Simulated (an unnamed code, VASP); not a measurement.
## Two plane-wave programs on Tl

Contents of INCAR:

```
SYSTEM = Tl
ALGO = Normal
EDIFF = 1E-6
ENCUT = 520
GGA = CA
ISIF = 2
ISMEAR = -1
LASPH = .TRUE.
LCHARG = .FALSE.
LREAL = .FALSE.
LWAVE = .FALSE.
NBANDS = 20
NELM = 80
PREC = Accurate
SIGMA = 0.03
```

Contents of KPOINTS:

```
k-points
0
G
  11 11 6
  0 0 0
```

Contents of POSCAR:

```
Tl
1.0
    3.4014029632      0.0000000000      0.0000000000
   -1.7007014816      2.9457013746      0.0000000000
    0.0000000000      0.0000000000      5.4430041633
Tl
2
Direct
    0.3333333333      0.6666666667      0.2500000000
    0.6666666667      0.3333333333      0.7500000000
```

Input for the unnamed code:

```yaml
crystal:
  lattice:
    - [3.4014029632, 0.0, 0.0]
    - [-1.7007014816, 2.9457013746, 0.0]
    - [0.0, 0.0, 5.4430041633]
  atoms:
    - { symbol: Tl, position: [0.3333333333, 0.6666666667, 0.25] }
    - { symbol: Tl, position: [0.6666666667, 0.3333333333, 0.75] }
hamiltonian:
  xc: lda
  pseudopotentials:
    kind: paw
    paw:
      Tl: "pseudopotentials/Tl.paw"
basis:
  ecutwfc: 420
  fft_grid_basis: typed
kpoints:
  mp_grid: { grid: [11, 11, 6], shift: [0, 0, 0] }
magnetization:
  spin_polarized: false
scf:
  occupations: { method: fermi_dirac, width: 0.03 }
  lower_state_search: "off"
output:
  stress: true
```

Alike in both runs: task single point; functional LDA; k mesh 11 × 11 × 6; occupations fermi-dirac, width 0.03 eV; no spin polarisation.

|  | VASP | unnamed code |
| --- | --- | --- |
| version | VASP 6.6.1 | unnamed code |
| potentials or method | VASP PAW LDA potentials, release 64 (Tl_d), cutoff 520 eV | plane waves (420 eV) with PAW, scalar-relativistic |
| valence electrons in the cell | 26 | 26 |

The unnamed code gave:

- pressure (GPa): 0.0
- traceless stress, the component that is largest in VASP (GPa): 0.39

Estimate VASP's values.

pressure (GPa): 0.0; traceless stress, the component that is largest in VASP (GPa): 0.44.

LDA's correlation is that of Perdew and Zunger in VASP and of Perdew and Wang (1992) in the unnamed code.

Neither program's run includes spin-orbit coupling.

Run times:

|  | unnamed code | VASP |
| --- | --- | --- |
| wall time | 1.4 s | not given |
| run on | 2 threads | 1 core |
| processor | Arm Neoverse V1 | Intel Xeon Platinum 8259CL (Skylake/Cascade Lake) |
| launch command | `dft run input.yaml --threads 2 --pin off --max-ram 5120MiB --backend cpu --events-out ev --progress --plain --runs-dir out` | `mpirun -np 1 vasp_std > vasp.out` |

Each time is that of a single run on a host shared with other jobs, which can slow it. A time includes anything else that the run computed. The unnamed code was a development build. These times show the scale of the cost.
